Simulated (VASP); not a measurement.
# CSO in VASP: notebook, part 2 of 2

VASP 6.6.1. The steps go on from the part before.

### Step 3. Single point, r2SCAN+D3(BJ)

POSCAR reads:

```
CSO
1.0
   10.3090190000      0.0000000000      0.0000000000
    0.0000000000     10.3090190000      0.0000000000
    0.0000000000      0.0000000000     10.3090190000
O C S
12 12 12
Direct
    0.4198653626      0.1217865638      0.7375095535
    0.9617403945      0.0059753503      1.0650770941
    0.9366943644      0.4677263666      0.4195840555
    0.0696962533      0.3042093530      0.1650302517
    0.6922676154      0.9000468425      0.4917053698
    0.4768251955      0.6968461306      0.1119990176
    0.3065762125      0.3632062372      0.5600047880
    0.6919087063      0.4454740068      0.6870876851
    0.2626341071      0.5082927871      0.2667858115
    0.7126478281      0.1938884777     -0.0217382469
    0.2903768050      0.7910549006      0.4445621839
    0.0462410633      0.7806271382      0.8291089579
    0.3988934350      0.1364339323      0.8494988708
    0.9838181499      0.0575806486      0.9684626636
    0.9288953682      0.3629637311      0.4533797057
    0.1285573341      0.2310792133      0.2231444136
    0.6925586227      0.8652132662      0.5990094693
    0.5501590404      0.7799675216      0.1216216596
    0.2408764597      0.4147921349      0.6354532861
    0.6152573780      0.4691620027      0.7626525861
    0.2006107468      0.5808991137      0.2104079932
    0.6897067510      0.2352115172      0.0784264730
    0.1801432319      0.7945275879      0.4581716262
    0.1586765918      0.7911907040      0.8187199965
    0.3499072026      0.1428457936      0.9921894605
    1.0039461563      0.1239788189      0.8345992960
    0.9174005790      0.2208551561      0.5041798837
    0.2110191086      0.1281693244      0.2946158116
    0.7035780999      0.7992710073      0.7348516867
    0.6597814981      0.8900555911      0.1398775189
    0.1494128588      0.4814134109      0.7302537710
    0.5065176425      0.5047230973      0.8670369120
    0.1389268950      0.6952843913      0.1321270239
    0.6374224356      0.2977586907      0.2065763968
    0.0343194634      0.7998045207      0.4933544113
    0.3089042711      0.7947894945      0.8003380341
```

INCAR.step1 reads:

```
SYSTEM = CSO
ALGO = Normal
EDIFF = 1E-4
ENCUT = 520
GGA = PE
ISMEAR = -1
LASPH = .TRUE.
LCHARG = .FALSE.
LREAL = Auto
LWAVE = .TRUE.
NBANDS = 120
NELM = 80
PREC = Accurate
SIGMA = 0.02
```

INCAR.step2 reads:

```
SYSTEM = CSO
ALGO = Normal
EDIFF = 1E-7
ENCUT = 520
ISIF = 2
ISMEAR = -1
ISTART = 1
IVDW = 12
LASPH = .TRUE.
LCHARG = .FALSE.
LMIXTAU = .TRUE.
LREAL = Auto
LWAVE = .FALSE.
METAGGA = R2SCAN
NBANDS = 120
NELM = 80
PREC = Accurate
SIGMA = 0.02
VDW_A1 = 0.49484001
VDW_A2 = 5.73083694
VDW_S6 = 1.0
VDW_S8 = 0.78981345
```

KPOINTS reads:

```
k-points
0
G
  1 1 1
  0 0 0
```

Potentials or basis: VASP PAW PBE potentials, release 64 (O, C, S).

Command:

```sh
$ cat potpaw_PBE.64/O/POTCAR potpaw_PBE.64/C/POTCAR potpaw_PBE.64/S/POTCAR > POTCAR
$ cp INCAR.step1 INCAR
$ mpirun -np 1 vasp_gam > vasp.out
$ cp INCAR.step2 INCAR
$ mpirun -np 1 vasp_gam > vasp.out
```

Run time: 29 min. Hardware: 1 thread of Oxide Virtual Turin-like, shared host; peak memory 1.1 GiB.

It converged, with:

```yaml
Free_energy: -305.4409 eV
Pressure: 0.6 GPa
Largest_force: 4.743 eV/Å
Band_gap_on_the_k_mesh: 5.13 eV
Dispersion_energy_per_atom: -0.037 eV
```

Forces in eV/Å, atoms in the order of the input:
```
O    0.200  0.476  1.607
O   -0.115 -0.705  1.614
O    0.273  2.976 -1.104
O   -1.922  2.296 -1.625
O   -0.209  0.594 -0.183
O   -1.392 -1.288 -0.217
O    0.603 -0.319 -0.422
O    2.197 -0.692 -2.086
O    0.940 -2.084  1.421
O    1.035 -1.205 -2.432
O    2.388 -0.102 -0.748
O    0.148  0.191  0.158
C   -0.587 -0.658 -1.568
C   -0.045  0.688 -1.841
C   -0.337 -3.151  1.292
C    1.746 -2.202  1.352
C    0.383 -1.026  0.316
C    3.177  2.956  0.646
C    0.351 -0.451 -0.720
C   -3.394  1.036  3.146
C   -0.636  2.601 -1.629
C   -1.634  1.588  2.720
C   -2.013  0.134  0.976
C    0.411 -0.278 -0.254
S    0.497  0.188 -0.105
S    0.191  0.023  0.150
S    0.004  0.193 -0.188
S    0.186 -0.165  0.326
S   -0.179  0.511 -0.093
S   -1.799 -1.678 -0.388
S   -1.022  0.645  1.120
S    1.257 -0.491 -1.112
S   -0.344 -0.545  0.238
S    0.529 -0.320 -0.262
S   -0.370  0.022 -0.229
S   -0.518  0.242  0.125
```

Stress tensor (GPa, compression positive):
```
 0.45 -0.62 -0.17
-0.62  0.69 -0.32
-0.17 -0.32  0.69
```

Levels at points of the mesh, in eV from the valence-band top:
| k point | band 92 | band 93 | band 94 | band 95 | band 96 | band 97 | band 98 | band 99 | band 100 | band 101 |
| --- | --- | --- | --- | --- | --- | --- | --- | --- | --- | --- |
| (0.00, 0.00, 0.00) | -0.12 | -0.09 | -0.05 | -0.03 | 0.00 | 5.13 | 5.21 | 5.24 | 5.28 | 5.35 |

Caveat: the k points lie up to 0.61 Å⁻¹ apart; the atoms stand as in a frame of molecular dynamics; the PAW data sets were made with another functional, which shifts forces and pressure a little.

### Step 4. Single point, r2SCAN+D3(BJ)

POSCAR reads:

```
CSO
1.0
   10.3090190000      0.0000000000      0.0000000000
    0.0000000000     10.3090190000      0.0000000000
    0.0000000000      0.0000000000     10.3090190000
O C S
12 12 12
Direct
    0.4287992873      0.1316226112      0.7519144159
    0.9784830157      0.0064312618      1.0770859963
    0.9191272225      0.4661937280      0.4471327485
    0.0699775604      0.3204184608      0.1661360795
    0.6844104177      0.9101253960      0.4878349725
    0.4847599951      0.7032191909      0.0987290837
    0.3049368713      0.3503631141      0.5529139097
    0.7029669845      0.4405656833      0.6892702400
    0.2640988439      0.5207576007      0.2739736924
    0.7062359668      0.1772428589     -0.0203123110
    0.2913468294      0.7846042383      0.4374422047
    0.0420893588      0.7856809654      0.8347447997
    0.3854003955      0.1293818549      0.8565606485
    0.9783860133      0.0592587908      0.9763198613
    0.9124340541      0.3536320963      0.4685702878
    0.1300026705      0.2365501509      0.2128621550
    0.6962544157      0.8573366680      0.5855067296
    0.5670956664      0.7811121504      0.1180907708
    0.2377044799      0.4057515075      0.6196806893
    0.6155386851      0.4662325290      0.7609453431
    0.2252202659      0.6031611737      0.2092924652
    0.6691131329      0.2331162645      0.0724802234
    0.1834122141      0.7854384593      0.4716161644
    0.1509551976      0.7855257615      0.8165859429
    0.3505474187      0.1385679860      1.0055272961
    0.9833525382      0.1275097078      0.8434847195
    0.9071668216      0.2095640720      0.5024338397
    0.2093215659      0.1380247723      0.2921034484
    0.7067888807      0.8042375322      0.7277317075
    0.6746810730      0.8887945594      0.1394895091
    0.1536809662      0.4807440941      0.7179247608
    0.5047424978      0.4963517867      0.8595677241
    0.1495098612      0.7037236036      0.1265493836
    0.6423889606      0.3006687639      0.2037536258
    0.0372586373      0.7969041477      0.4976710199
    0.3030259232      0.7932665562      0.7976510665
```

INCAR.step1 reads:

```
PREC = Accurate
ENCUT = 520
ISMEAR = -1
SIGMA = 0.02
LREAL = Auto
LASPH = True
NELM = 60
NBANDS = 120
GGA = PE
ALGO = Normal
EDIFF = 1E-4
LWAVE = True
LCHARG = False
```

INCAR.step2 reads:

```
PREC = Accurate
ENCUT = 520
EDIFF = 1E-7
ISMEAR = -1
SIGMA = 0.02
LREAL = Auto
LASPH = True
NELM = 60
ALGO = Normal
ISIF = 2
LWAVE = False
LCHARG = False
METAGGA = R2SCAN
LMIXTAU = True
IVDW = 12
VDW_S6 = 1.0
VDW_S8 = 0.78981345
VDW_A1 = 0.49484001
VDW_A2 = 5.73083694
NBANDS = 120
ISTART = 1
```

KPOINTS reads:

```
Automatic mesh
0
Gamma
  1 1 1
```

Command:

```sh
$ cat potpaw_PBE.64/O/POTCAR potpaw_PBE.64/C/POTCAR potpaw_PBE.64/S/POTCAR > POTCAR
$ cp INCAR.step1 INCAR
$ mpirun -np 1 vasp_gam > vasp.out
$ cp INCAR.step2 INCAR
$ mpirun -np 1 vasp_gam > vasp.out
```

Wall time 30 min (1 thread of Oxide Virtual Turin-like, shared host); peak memory 1.1 GiB.

The run converged. Its results:

```yaml
Free_energy: -305.4339 eV
Pressure: -0.1 GPa
Largest_force: 4.397 eV/Å
Band_gap_on_the_k_mesh: 5.01 eV
Dispersion_energy_per_atom: -0.037 eV
```

Forces on the atoms (eV/Å):
```
O   -0.607 -0.268  0.011
O   -0.160  0.184 -0.267
O   -0.159 -1.481  0.091
O   -0.165 -0.177 -0.537
O    0.003  0.373 -1.656
O    1.339  1.102  0.414
O    2.293 -2.010 -2.620
O   -2.018  0.661  1.493
O    1.156 -1.007  0.919
O   -0.921  0.651  0.597
O    0.333 -0.248  0.367
O   -3.061 -0.234  0.438
C    0.832  0.554  1.017
C    0.215 -0.396  0.509
C    0.246  2.720 -0.257
C   -0.232  0.794  0.574
C   -0.107 -0.249  2.420
C   -0.209  0.144 -0.190
C   -1.660  1.597  2.204
C    1.682 -0.703 -1.087
C   -1.488  0.706 -0.809
C    1.231 -0.754 -0.566
C    0.458  0.440 -0.828
C    4.344  0.512 -0.452
S   -0.113 -0.303 -1.244
S    0.030  0.210 -0.376
S   -0.122 -1.233  0.139
S    0.334 -0.622  0.203
S    0.072 -0.066 -0.714
S   -1.101 -1.273 -0.199
S   -0.690  0.252  0.392
S    0.381 -0.089 -0.435
S    0.260  0.233 -0.031
S   -0.413  0.179  0.014
S   -0.776 -0.119  0.438
S   -1.208 -0.083  0.029
```

Stress tensor (GPa, compression positive):
```
-0.10 -0.65 -0.06
-0.65 -0.13 -0.19
-0.06 -0.19  0.00
```

Levels at points of the mesh, in eV from the valence-band top:
| k point | band 94 | band 95 | band 96 | band 97 | band 98 | band 99 |
| --- | --- | --- | --- | --- | --- | --- |
| (0.00, 0.00, 0.00) | -0.14 | -0.02 | 0.00 | 5.01 | 5.10 | 5.17 |

Caveat: the k points lie up to 0.61 Å⁻¹ apart; the atoms stand as in a frame of molecular dynamics; the PAW data sets were made with another functional, which shifts forces and pressure a little.

### Step 5. Summary

```tsv
cell	gap on the mesh (eV)	pressure (GPa)	largest force (eV/Å)
as given, atomic positions A	5.28	0.0	1.12
as given, atomic positions B	5.13	0.6	4.74
as given, atomic positions C	5.01	-0.1	4.40
```

Alike in all rows: task single point; level r2SCAN+D3(BJ); potentials or basis VASP PAW PBE potentials, release 64 (O, C, S); no spin polarisation; k mesh 1 × 1 × 1; cutoff (eV) 520; smearing fermi-dirac 0.02 eV.

Caveats: all runs use coarse meshes; the PAW data sets were made with another functional, which shifts forces and pressure a little; the atoms stand as in a frame of molecular dynamics (at least some runs).

Absolute energies hang on the potentials; compare differences alone.
